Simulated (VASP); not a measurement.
Set up this calculation in VASP 6.6.1, as the native input.

```
Task                   : single point
Functional             : PBE
Potentials or basis    : VASP PAW PBE potentials, release 64 (Ga_d, Sn_d, O)
Cutoff                 : 600 eV
k mesh                 : 4 × 4 × 3
Occupations            : gaussian, width 0.15 eV
Spin                   : no spin polarisation
Dipole correction      : no
Further INCAR settings : ALGO = Normal; EDIFF = 1e-06; NBANDS = 31
```

The structure of Ga2SnO lies in POSCAR:

```
Ga2SnO
1.0
    3.5933385040      0.0000000000      0.0000000000
   -1.7966692520      3.1119224289      0.0000000000
    0.0000000000      0.0000000000      7.3361601897
Ga Sn O
2 1 1
Direct
    0.0000000000      0.0000000000      0.6403530367
    0.6666666667      0.3333333333      0.0038169234
    0.6666666667      0.3333333333      0.3944305102
    0.0000000000      0.0000000000      0.9113995297
```

These files were run (other wordings do the same):

INCAR

```
SYSTEM = Ga2SnO
PREC = Accurate
ENCUT = 600
EDIFF = 1E-6
ISMEAR = 0
SIGMA = 0.15
LREAL = .FALSE.
LASPH = .TRUE.
NELM = 120
ALGO = Normal
ISIF = 2
LWAVE = .FALSE.
LCHARG = .FALSE.
GGA = PE
NBANDS = 31
GGA_COMPAT = .FALSE.
```

KPOINTS

```
regular mesh
0
G
  4 4 3
  0 0 0
```

Potentials or basis: VASP PAW PBE potentials, release 64 (Ga_d, Sn_d, O).

Command:

```sh
$ cat potpaw_PBE.64/Ga_d/POTCAR potpaw_PBE.64/Sn_d/POTCAR potpaw_PBE.64/O/POTCAR > POTCAR
$ mpirun -np 1 vasp_std > vasp.out
```

Results of the run:

The pressure is 0.2 GPa. The largest force is 0.119 eV/Å. The band gap on the k mesh is zero (bands 23 and 24 overlap by 2.23 eV).

Caveat: the k points lie up to 0.50 Å⁻¹ apart, too coarse for converged energies and pressures of a metal; spin-orbit coupling is left out, which moves the levels of the heavy elements.

Run time: 26 s on 1 thread of Intel Xeon 8481C, on a shared host, peak memory 0.23 GiB.
